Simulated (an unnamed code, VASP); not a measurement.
**HfO3: VASP beside the unnamed code**

Contents of INCAR:

```
  PREC = Accurate
  ENCUT = 520
  EDIFF = 1E-6
  ISMEAR = 0
  SIGMA = 0.02
  LREAL = F
  LASPH = T
  NELM = 60
  ALGO = Normal
  ISIF = 2
  LWAVE = F
  LCHARG = F
  GGA = PE
  NBANDS = 38
```

Contents of KPOINTS:

```
regular mesh
0
Gamma
  6 8 4
```

Contents of POSCAR:

```
HfO3
1.0
    4.0864495182      0.0000000000      0.0439191053
    0.0000000000      3.2375249536      0.0000000000
   -0.8819792410      0.0000000000      7.8887646493
Hf O
2 6
Direct
    0.2786308700      0.7500000000      0.6470833270
    0.7213691300      0.2500000000      0.3529166730
    0.8759829238      0.7500000000      0.2024894219
    0.1240170762      0.2500000000      0.7975105781
    0.2419240076      0.2500000000      0.4582084158
    0.7580759924      0.7500000000      0.5417915842
    0.4915562255      0.2500000000      0.7979823348
    0.5084437745      0.7500000000      0.2020176652
```

Input for the unnamed code:

```yaml
crystal:
  lattice:
    - [4.0864495182, 0.0, 0.0439191053]
    - [0.0, 3.2375249536, 0.0]
    - [-0.881979241, 0.0, 7.8887646493]
  atoms:
    - { symbol: Hf, position: [0.27863087, 0.75, 0.647083327] }
    - { symbol: Hf, position: [0.72136913, 0.25, 0.352916673] }
    - { symbol: O, position: [0.8759829238, 0.75, 0.2024894219] }
    - { symbol: O, position: [0.1240170762, 0.25, 0.7975105781] }
    - { symbol: O, position: [0.2419240076, 0.25, 0.4582084158] }
    - { symbol: O, position: [0.7580759924, 0.75, 0.5417915842] }
    - { symbol: O, position: [0.4915562255, 0.25, 0.7979823348] }
    - { symbol: O, position: [0.5084437745, 0.75, 0.2020176652] }
basis:
  ecutwfc: 420
kpoints:
  mp_grid: { grid: [6, 8, 4] }
  band_path: { path: [VBM, CBM], npoints: 2 }
hamiltonian:
  xc: pbe
scf:
  occupations: { method: gaussian, width: 0.02 }
output:
  forces: true
  stress: true
  eigenvalues: true
checkpoint:
  read: start.run
  write: ck
  compress: false
  write_wavefunctions: false
  write_every: 100000
```

Alike in both runs: task single point; functional PBE; k mesh 6 × 8 × 4; occupations gaussian, width 0.02 eV; no spin polarisation.

|  | VASP | unnamed code |
| --- | --- | --- |
| version | VASP 6.6.1 | unnamed code |
| potentials or method | VASP PAW PBE potentials, release 64 (Hf_pv, O), cutoff 520 eV | scalar-relativistic, plane waves, PAW |
| valence electrons in the cell | 56 | 88 |

|  | VASP | unnamed code | unnamed code less VASP |
| --- | --- | --- | --- |
| gap on the k mesh at the Fermi level (eV) | 3.38 | 3.40 | +0.026 |
| least direct gap on the mesh (eV) | 3.69 | 3.70 | +0.017 |
| pressure (GPa) | -1.9 | 0.0 | +1.90 |
| traceless stress, the component that is largest in VASP (GPa) | 1.04 | -0.06 | -1.100 |
| rms of the force components (eV/Å) | 0.081 | 0.003 | -0.0789 |

Atom by atom the forces differ by 0.082 eV/Å (rms over components). VASP's potentials hold 56 valence electrons a cell and the unnamed code's 88, so a difference there can come from the potentials and not from the codes.

Neither program's run includes spin-orbit coupling.

Cost of the runs:

- unnamed code: 43 s of wall time on 2 threads of an Arm Neoverse V2, started by `dft run input.yaml --threads 2 --pin off --max-ram 5120MiB --backend cpu --events-out ev --progress --plain --runs-dir out`.

Each time is that of a single run on a shared host, so it is rough. A time includes anything else that the run computed. The unnamed code was a development build. These times show the scale of the cost.
